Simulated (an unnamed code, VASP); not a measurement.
## Two plane-wave programs on P

The input POSCAR:

```
P
1.0
    3.1605879305      0.0000000000      0.0000000000
    0.0000000000     33.5498923279      0.0000000000
    0.0000000000      0.0000000000      4.6320847100
P
4
Direct
    0.0000000000      0.9702614300      0.5921507200
    0.0000000000      0.0297385700      0.4078492800
    0.5000000000      0.0297385700      0.0921507200
    0.5000000000      0.9702614300      0.9078492800
```

Contents of INCAR.step1:

```
PREC     = Accurate       # precision mode
ENCUT    = 520            # plane-wave cutoff, eV
ISMEAR   = 0              # smearing method
SIGMA    = 0.05           # smearing width, eV
LREAL    = F              # projectors in reciprocal space
LASPH    = T              # aspherical terms in the spheres
NELM     = 80             # most SCF steps
NBANDS   = 18             # bands
GGA      = PE             # functional
ALGO     = Normal         # electronic algorithm
EDIFF    = 1E-4           # SCF threshold, eV
LWAVE    = T              # write WAVECAR
LCHARG   = F              # write CHGCAR
```

INCAR.step2

```
PREC     = Accurate       # precision mode
ENCUT    = 520            # plane-wave cutoff, eV
EDIFF    = 1E-6           # SCF threshold, eV
ISMEAR   = 0              # smearing method
SIGMA    = 0.05           # smearing width, eV
LREAL    = F              # projectors in reciprocal space
LASPH    = T              # aspherical terms in the spheres
NELM     = 80             # most SCF steps
ALGO     = Normal         # electronic algorithm
ISIF     = 2              # what is computed and relaxed
LWAVE    = F              # write WAVECAR
LCHARG   = T              # write CHGCAR
METAGGA  = R2SCAN         # meta-GGA
LMIXTAU  = T            
LELF     = T              # ELF
LVHAR    = T            
NBANDS   = 18             # bands
ISTART   = 1
```

KPOINTS

```
regular mesh
0
Gamma
  8 1 6
```

Input for the unnamed code:

```yaml
crystal:
  lattice:
    - [3.1605879305, 0.0, 0.0]
    - [0.0, 33.5498923279, 0.0]
    - [0.0, 0.0, 4.63208471]
  atoms:
    - { symbol: P, position: [0.0, 0.97026143, 0.59215072] }
    - { symbol: P, position: [0.0, 0.02973857, 0.40784928] }
    - { symbol: P, position: [0.5, 0.02973857, 0.09215072] }
    - { symbol: P, position: [0.5, 0.97026143, 0.90784928] }
basis:
  ecutwfc: 500
kpoints:
  mp_grid: { grid: [8, 1, 6] }
hamiltonian:
  xc: r2scan
scf:
  occupations: { method: gaussian, width: 0.05 }
output:
  forces: true
  stress: true
  eigenvalues: true
```

Change from the starting cell: strain -0.0375 x Voigt [1, 1, 0, 0, 0, 0], atoms carried along.

Alike in both runs: task single point; functional r2SCAN; k mesh 8 × 1 × 6; occupations gaussian, width 0.05 eV; no spin polarisation.

|  | VASP | unnamed code |
| --- | --- | --- |
| version | VASP 6.6.1 | unnamed code |
| potentials or method | VASP PAW PBE potentials, release 64 (P) | scalar-relativistic, plane waves, PAW |
| plane-wave cutoff (eV) | 520 | 500 |
| valence electrons in the cell | 20 | 20 |

```tsv
	VASP	unnamed code	unnamed code less VASP
gap on the k mesh at the Fermi level (eV)	1.28	1.24	-0.037
least direct gap on the mesh (eV)	1.31	1.27	-0.032
rms of the force components (eV/Å)	0.439	0.490	+0.0511
```

VASP's potentials were made for PBE, not for r2SCAN. Atom by atom the forces differ by 0.070 eV/Å (rms over components).

Run times:

|  | unnamed code | VASP |
| --- | --- | --- |
| wall time | 26 s | not given |
| run on | 1 thread | 1 core |
| processor | Arm Neoverse V2 | Intel Xeon 6975P-C (Granite Rapids) |
| launch command | `dft run input.yaml --threads 1 --pin off --max-ram 2560MiB --backend cpu --events-out ev --progress --plain --runs-dir out` | `mpirun -np 1 vasp_std > vasp.out` |

Each time is that of a single run on a shared host, so it is rough. A run may also have computed things that aren't shown. The unnamed code was a development build. These times show the scale of the cost.
